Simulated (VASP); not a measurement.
**SnSe2: single point with r2SCAN**

SnSe2:

```
Sn Se
1.0
     1.91229    1.10406    6.33509
    -1.91229    1.10406    6.33509
     0.00000   -2.20812    6.33509
Sn Se
1 2
Direct
  0.00000 0.00000 0.00000
  0.25056 0.25056 0.25056
  0.74944 0.74944 0.74944
```

* Program: VASP 6.6.1
* Task: single point
* Functional: r2SCAN
* Potentials or basis: VASP PAW PBE potentials, release 64 (Sn_d, Se)
* Cutoff: 550 eV
* k mesh: 6 × 6 × 6
* Occupations: gaussian, width 0.01 eV
* Spin: no spin polarisation

```json
{"Pressure": "1.0 GPa", "Largest force": "0.020 eV/Å", "Band gap on the k mesh": "0.58 eV (least direct gap 0.82 eV)"}
```

Forces on the atoms (eV/Å):
```
Sn   0.000  0.000  0.000
Se   0.000  0.000  0.020
Se   0.000  0.000 -0.020
```

Stress tensor (GPa, compression positive):
```
1.04 0.00 0.00
0.00 1.04 0.00
0.00 0.00 0.88
```

Levels at points of the mesh, in eV from the valence-band top:
```tsv
k point	band 9	band 10	band 11	band 12	band 13	band 14	band 15	band 16	band 17	band 18
(0.00, 0.00, 0.00)	-0.58	-0.58	-0.30	-0.30	-0.23	1.43	3.52	4.88	4.88	8.64
(0.50, 0.00, 0.00)	-4.52	-2.65	-2.39	-1.43	-0.64	1.40	4.38	6.57	6.73	6.94
(0.50, 0.50, 0.00)	-4.81	-2.54	-2.25	-0.31	-0.24	0.58	4.24	5.55	5.85	6.06
(0.50, 0.50, 0.50)	-2.04	-0.71	-0.71	-0.17	-0.17	2.78	3.56	4.96	4.96	8.59
```

It took 15 min on 1 thread of Intel(R) Xeon(R) Processor (Emerald Rapids), with other jobs on the host, peak memory 0.45 GiB.

Caveat: semilocal functionals underestimate gaps, and a narrow one can read as zero; the PAW data sets were made with another functional, which shifts forces and pressure a little; spin-orbit coupling is left out, which moves the levels of the heavy elements. A k mesh can miss the band edges.
